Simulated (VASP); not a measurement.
# CaCdF4 in VASP: single point with PBEsol

Aim: the single point of CaCdF4 with PBEsol.

Everything below comes from runs of VASP 6.6.1. Logs are shortened: lines on timing, memory, paths and dates and some standing lists are left out, and cuts for length are marked.

**1. The cell of the first run**

The typed cell holds 12 atoms: a = 7.643 Å, b = 3.823 Å, c = 5.404 Å, α = 90.00°, β = 90.02°, γ = 89.99°.

**2. Single point, PBEsol**

Contents of INCAR:

```
SYSTEM = CaCdF4
PREC = Accurate ; ENCUT = 520
EDIFF = 1E-6 ; ISMEAR = -1
SIGMA = 0.05 ; LREAL = .False.
LASPH = .True. ; NELM = 60
ALGO = Normal ; ISIF = 2
LWAVE = .False. ; LCHARG = .False.
GGA = PS ; NBANDS = 62
```

Contents of KPOINTS:

```
Automatic mesh
0
Gamma
  2 4 4
  0 0 0
```

Contents of POSCAR:

```
CaCdF4
1.0
    7.6425200544      0.0005358376     -0.0012401034
    0.0002565583      3.8228809671      0.0001251032
   -0.0008726764      0.0001837950      5.4042014777
Ca Cd F
2 2 8
Direct
    0.0055620041     -0.0047391168      0.0079083231
    0.5055645185     -0.0047142197      0.0079116343
    0.2555641197      0.4952815077      0.5079047061
    0.7555636539      0.4952931060      0.5079141270
    0.2555176613     -0.0047232102      0.7577297085
    0.0055891111      0.4952570890      0.2580125268
    0.2556021488     -0.0047210529      0.2579978306
    0.0055333953      0.4952754263      0.7578576691
    0.7555201086     -0.0047275065      0.7577587367
    0.5055882208      0.4952699205      0.2580279270
    0.7556091034     -0.0047293232      0.2580233081
    0.5055377790      0.4952885479      0.7578702037
```

Potentials or basis: VASP PAW PBE potentials, release 64 (Ca_sv, Cd, F).

Command:

```
$ cat potpaw_PBE.64/Ca_sv/POTCAR potpaw_PBE.64/Cd/POTCAR potpaw_PBE.64/F/POTCAR > POTCAR
$ mpirun -np 1 vasp_std > vasp.out
```

OUTCAR:

```text
SYSTEM = CaCdF4
   PREC = Accurate
   ENCUT = 520
   EDIFF = 1E-6
   ISMEAR = -1
   LREAL = .False.
   LASPH = .True.
   NELM = 60
   ISIF = 2
   GGA = PS

 ion  position               nearest neighbor table
   1  0.006  0.995  0.008-   7 2.34   9 2.34  11 2.34   5 2.34   8 2.34   8 2.34   6 2.34   6 2.34

   2  0.506  0.995  0.008-  11 2.34   7 2.34   5 2.34   9 2.34  12 2.34  12 2.34  10 2.34  10 2.34

   3  0.256  0.495  0.508-   6 2.34  12 2.34   5 2.34  10 2.34   5 2.34   7 2.34   8 2.34   7 2.34

   4  0.756  0.495  0.508-  10 2.34   8 2.34   9 2.34  11 2.34   9 2.34   6 2.34  12 2.34  11 2.34

   5  0.256  0.995  0.758-   3 2.34   3 2.34   2 2.34   1 2.34
   6  0.006  0.495  0.258-   3 2.34   4 2.34   1 2.34   1 2.34
   7  0.256  0.995  0.258-   1 2.34   3 2.34   2 2.34   3 2.34
   8  0.006  0.495  0.758-   4 2.34   3 2.34   1 2.34   1 2.34
   9  0.756  0.995  0.758-   4 2.34   4 2.34   1 2.34   2 2.34
  10  0.506  0.495  0.258-   4 2.34   3 2.34   2 2.34   2 2.34
  11  0.756  0.995  0.258-   4 2.34   2 2.34   1 2.34   4 2.34
  12  0.506  0.495  0.758-   3 2.34   4 2.34   2 2.34   2 2.34

  LATTYP: Found a triclinic cell.
 ALAT       =     6.6194453247
 B/A-ratio  =     1.8260643020
 C/A-ratio  =     1.9994749194
 COS(alpha) =     0.0000157098
 COS(beta)  =     0.6664754596
 COS(gamma) =     0.7304769290

  Lattice vectors:

 A1 = (   0.0011292347,   3.8226971721,  -5.4040763745)
 A2 = (   7.6439058474,   7.6461139768,  -5.4051913747)
 A3 = (  -7.6407747016,  -0.0009034276, -10.8071628520)

Analysis of symmetry for initial positions (statically):
=====================================================================
 Subroutine PRICEL returns:
 Original cell was already a primitive cell.

 Routine SETGRP: Setting up the symmetry group for a
 triclinic supercell.

 Subroutine GETGRP returns: Found  1 space group operations
 (whereof  1 operations were pure point group operations)
 out of a pool of  2 trial point group operations.

The static configuration has the point symmetry C_1 .

Analysis of symmetry for dynamics (positions and initial velocities):
=====================================================================
 Subroutine PRICEL returns:
 Original cell was already a primitive cell.

 Routine SETGRP: Setting up the symmetry group for a
 triclinic supercell.

 Subroutine GETGRP returns: Found  1 space group operations
 (whereof  1 operations were pure point group operations)
 out of a pool of  2 trial point group operations.
[... 126 lines left out ...]
   PSTRESS=    0.0 pullay stress
   NELECT =     100.0000    total number of electrons
   NUPDOWN=      -1.0000    fix difference up-down
   EMIN   =  10.00;   EMAX   =-10.00  energy-range for DOS
   EFERMI =   0.00;   METHOD = LEGACY
   ISMEAR =    -1;   SIGMA  =   0.05  broadening in eV -4-tet -1-fermi 0-gaus
   EFERMI_NEDOS =   21; number of points for ismear=-14 and -15
   IALGO  =     38    algorithm
   IMIX   =      4    mixing-type and parameters
     AMIX     =   0.40;   BMIX     =  1.00
     AMIX_MAG =   1.60;   BMIX_MAG =  1.00
  volume/ion in A,a.u.               =      13.16        88.79
  Fermi-wavevector in a.u.,A,eV,Ry     =   1.405903  2.656770 26.892757  1.976562
  Thomas-Fermi vector in A             =   2.528317
   LORBIT       =      0    0 simple, 1 ext, 2 COOP (PROOUT), +10 PAW based schemes
   GGA     = PS    functional components
   LHFCALC =     F    Hartree Fock is set to
   AEXX    =    0.0000 exact exchange contribution
   IVDW    =     0    specifies the selected vdW correction
   LEPSILON=     F    determine dielectric tensor
   LRPA    =     F    only Hartree local field effects (RPA)
 non-spin polarized calculation
  energy-cutoff  :      520.00
  volume of cell :      157.89
 maximum number of plane-waves:      4288
 NGX is ok and might be reduce to    60
   NGX = 29   NGY = 15   NGZ = 21

 number of electron     100.0000014 magnetization

 Free energy of the ion-electron system (eV)
  ---------------------------------------------------
  ext. energy  EPLUGINS =         0.00000000
  ---------------------------------------------------
  free energy    TOTEN  =       -58.95607801 eV

  energy without entropy =      -58.95607801  energy(sigma->0) =      -58.95607801

 E-fermi :   0.1966     XC(G=0): -10.3547

 val. band max:       -0.9858239328   @ k =  -0.0000   0.5000   0.5000
 cond. band min:       3.1319774138   @ k =   0.0000   0.0000   0.0000
 fundamental gap:      4.1178013466
 Fermi energy:         0.1965542409

 k-point     1 :       0.0000    0.0000    0.0000
  band No.  band energies     occupation
      1     -37.0248      2.00000
      2     -37.0107      2.00000
      3     -21.5154      2.00000
      4     -21.4891      2.00000
      5     -21.4500      2.00000
      6     -21.1323      2.00000
[... 1289 lines left out ...]
     61       9.4971      0.00000
     62       9.4973      0.00000

------------------------ aborting loop because EDIFF is reached ----------------------------------------

  FORCE on cell =-STRESS in cart. coord.  units (eV):
  Direction    XX          YY          ZZ          XY          YZ          ZX
  --------------------------------------------------------------------------------------
  -------------------------------------------------------------------------------------
  Total        0.5074492      0.4835172      0.4973563     -0.0074208     -0.0008032      0.0076413
  in kB        5.1492533      4.9064077      5.0468372     -0.0753009     -0.0081500      0.0775392
  external PRESSURE =       5.0341661 kB  Pullay stress =       0.0000000 kB

 VOLUME and BASIS-vectors are now :
 -----------------------------------------------------------------------------
  energy-cutoff  :      520.00
  volume of cell :      157.89
      direct lattice vectors                 reciprocal lattice vectors
     7.642520054  0.000535838 -0.001240103     0.130846897 -0.000008782  0.000021130
     0.000256558  3.822880967  0.000125103    -0.000018342  0.261582826 -0.000008899
    -0.000872676  0.000183795  5.404201478     0.000030026 -0.000006057  0.185041219

 POSITION                                       TOTAL-FORCE (eV/Angst)
 -----------------------------------------------------------------------------------
      0.04276      3.80477      0.04286        -0.000161      0.000246      0.000346
      3.86404      3.80513      0.04225        -0.000394     -0.000038      0.000358
      1.95284      1.89363      2.74456        -0.000926     -0.000884     -0.000150
      5.77409      1.89394      2.74400        -0.000708     -0.001223     -0.000141
      1.95239      3.80510      4.09473         0.000450      0.000127      0.017856
      0.04262      1.89336      1.39441        -0.000228      0.000209     -0.017736
      1.95347      3.80502      1.39408         0.000403      0.000159     -0.017358
      0.04175      1.89352      4.09567         0.000805      0.000273      0.017375
      5.77367      3.80535      4.09427         0.000219      0.000332      0.017536
      3.86387      1.89368      1.39387        -0.000147      0.000167     -0.017946
      5.77479      3.80525      1.39360         0.000041      0.000410     -0.017505
      3.86305      1.89384      4.09512         0.000646      0.000221      0.017367
 -----------------------------------------------------------------------------------
    total drift:                                0.003339      0.000739     -0.003797

  FREE ENERGIE OF THE ION-ELECTRON SYSTEM (eV)
  ---------------------------------------------------
  free  energy   TOTEN  =       -58.9560780089 eV

  energy  without entropy=      -58.9560780089  energy(sigma->0) =      -58.95607801
```

OSZICAR:

```text
N       E                     dE             d eps       ncg     rms          rms(c)
DAV:   1     0.104898577703E+04    0.10490E+04   -0.55414E+04  2480   0.165E+03
DAV:   2     0.257764700156E+02   -0.10232E+04   -0.98242E+03  2806   0.462E+02
DAV:   3    -0.616022646879E+02   -0.87379E+02   -0.86896E+02  2762   0.143E+02
DAV:   4    -0.650623196372E+02   -0.34601E+01   -0.34529E+01  4016   0.214E+01
DAV:   5    -0.651276620780E+02   -0.65342E-01   -0.65324E-01  3400   0.269E+00    0.162E+01
DAV:   6    -0.592328894234E+02    0.58948E+01   -0.22803E+01  3266   0.330E+01    0.103E+01
DAV:   7    -0.590593741514E+02    0.17352E+00   -0.22070E+00  3004   0.876E+00    0.767E+00
DAV:   8    -0.589791059048E+02    0.80268E-01   -0.85642E-01  3082   0.584E+00    0.164E+00
DAV:   9    -0.589515904585E+02    0.27515E-01   -0.23447E-01  3054   0.262E+00    0.475E-01
DAV:  10    -0.589529384739E+02   -0.13480E-02   -0.93611E-03  3448   0.618E-01    0.416E-01
DAV:  11    -0.589547177040E+02   -0.17792E-02   -0.23680E-03  2998   0.264E-01    0.127E-01
DAV:  12    -0.589559614348E+02   -0.12437E-02   -0.14787E-03  2878   0.195E-01    0.172E-01
DAV:  13    -0.589560342375E+02   -0.72803E-04   -0.39610E-04  3154   0.151E-01    0.150E-02
DAV:  14    -0.589560779885E+02   -0.43751E-04   -0.96074E-05  2802   0.436E-02    0.218E-02
DAV:  15    -0.589560773292E+02    0.65930E-06   -0.13626E-05  2770   0.239E-02    0.725E-03
DAV:  16    -0.589560780089E+02   -0.67971E-06   -0.17098E-06  2132   0.721E-03
   1 F= -.58956078E+02 E0= -.58956078E+02  d E =-.106399E-10
```

stdout:

```text
POSCAR found type information on POSCAR CaCdF
 POSCAR found :  3 types and      12 ions
 scaLAPACK will be used
 -----------------------------------------------------------------------------
|                                                                             |
|                                                                             |
|     You enforced a specific xc type in the INCAR file but a different       |
|     I HOPE YOU KNOW WHAT YOU ARE DOING!                                     |
|                                                                             |
 -----------------------------------------------------------------------------

 LDA part: xc-table for (Slater+PW92), standard interpolation
 POSCAR, INCAR and KPOINTS ok, starting setup
 FFT: planning ... GRIDC
 FFT: planning ... GRID_SOFT
 FFT: planning ... GRID
 WAVECAR not read
 entering main loop
```

Wall time 5.8 min (1 thread of AMD EPYC, shared host); peak memory 0.3 GiB.

Results:

```
Free energy            : -58.9561 eV
Pressure               : 0.5 GPa
Largest force          : 0.018 eV/Å
Band gap on the k mesh : 4.12 eV
```

Forces on the atoms (eV/Å):
```
Ca   0.000  0.000  0.000
Ca   0.000  0.000  0.000
Cd  -0.001 -0.001  0.000
Cd  -0.001 -0.001  0.000
F    0.000  0.000  0.018
F    0.000  0.000 -0.018
F    0.000  0.000 -0.017
F    0.001  0.000  0.017
F    0.000  0.000  0.018
F    0.000  0.000 -0.018
F    0.000  0.000 -0.018
F    0.001  0.000  0.017
```

Caveat: the PAW data sets were made with another functional, which shifts forces and pressure a little.
